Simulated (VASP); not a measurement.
Na: single point with RPBE

The system is Na.

```
Na
1.0
    -4.31021    4.31916    1.78023
     4.31916   -4.31021    1.78023
     2.26388    2.26388   -1.76385
Na
2
Direct
  0.00023 0.99977 0.00000
  0.74977 0.25023 0.50000
```

```json
{
 "Program": "VASP 6.6.1",
 "Task": "single point",
 "Functional": "RPBE",
 "Potentials or basis": "VASP PAW PBE potentials, release 64 (Na_pv)",
 "Cutoff": "520 eV",
 "k mesh": "11 × 11 × 11",
 "Occupations": "fermi-dirac, width 0.1 eV",
 "Spin": "no spin polarisation",
 "Dipole correction": "no",
 "Further INCAR settings": "ALGO = Normal; EDIFF = 1e-06; NBANDS = 14"
}
```

```json
{
  "Pressure": "1.1 GPa",
  "Band gap on the k mesh": "zero (bands 7 and 8 overlap by 3.99 eV)"
}
```

Stress tensor (GPa, compression positive):
```
 1.20  0.08 -0.02
 0.08  1.20 -0.02
-0.02 -0.02  1.01
```

Levels at points of the mesh, in eV from the Fermi level:
| k point | band 5 | band 6 | band 7 | band 8 | band 9 | band 10 |
| --- | --- | --- | --- | --- | --- | --- |
| (0.00, 0.00, 0.00) | -24.88 | -24.88 | -3.42 | 0.38 | 0.88 | 10.19 |

It took 2.6 min on 1 thread of AMD EPYC 9R45 96-Core Processor (Zen 5), on a shared host, peak memory 0.38 GiB.

Caveat: the PAW data sets were made with another functional, which shifts forces and pressure a little.
